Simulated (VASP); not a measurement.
Crystal: ZrPt3.

```
CELL_PARAMETERS angstrom
3.99000 0.00000 0.00000
0.00000 3.99000 0.00000
0.00000 0.00000 3.99000
ATOMIC_POSITIONS crystal
Zr 0.00000 0.00000 0.00000
Pt 0.00000 0.50000 0.50000
Pt 0.50000 0.00000 0.50000
Pt 0.50000 0.50000 0.00000
```

```yaml
Program: VASP 6.6.1
Task: relaxation of cell and atoms
Functional: r2SCAN
Potentials_or_basis: VASP PAW PBE potentials, release 64 (Zr_sv, Pt)
Cutoff: 600 eV
k_mesh: 8 × 8 × 8
Occupations: fermi-dirac, width 0.1 eV
Spin: no spin polarisation
```

At the start: pressure 6.7 GPa; volume 15.88 Å³/atom.

Q: How do energy, volume and symmetry change on relaxing?

A: Over 4 steps the energy falls by 8.3 meV/atom and the volume is 16.30 Å³/atom (+2.6 %); space group Pm-3m (No. 221, to 0.1 Å) before and after.

The path:
```tsv
step	energy change (eV)	largest force (eV/Å)	pressure (GPa)	volume (Å³)
1	0.0000	0.0000	6.66	63.52
2	0.1821	0.0000	-13.94	69.79
3	-0.0333	0.0000	-0.14	65.22
4	-0.0334	0.0000	-0.02	65.18
```

Final structure:
```cif
data_structure
_symmetry_space_group_name_H-M 'P 1'
_symmetry_Int_Tables_number 1
_cell_length_a 4.0245
_cell_length_b 4.0245
_cell_length_c 4.0245
_cell_angle_alpha 90.000
_cell_angle_beta 90.000
_cell_angle_gamma 90.000
_cell_volume 65.18
loop_
_atom_site_label
_atom_site_type_symbol
_atom_site_fract_x
_atom_site_fract_y
_atom_site_fract_z
_atom_site_occupancy
Zr1 Zr 0.00000 0.00000 0.00000 1
Pt1 Pt 0.00000 0.50000 0.50000 1
Pt2 Pt 0.50000 0.00000 0.50000 1
Pt3 Pt 0.50000 0.50000 0.00000 1
```

Caveat: the PAW data sets were made with another functional, which shifts forces and pressure a little.

Time and hardware: the r2SCAN cell relaxation behind this (4 atoms in its input) took 6.5 min of wall time on one MPI rank of Intel Xeon Platinum 8275CL (Skylake/Cascade Lake). Command: `mpirun -np 1 vasp_std > vasp.out`. The host was shared with other jobs.
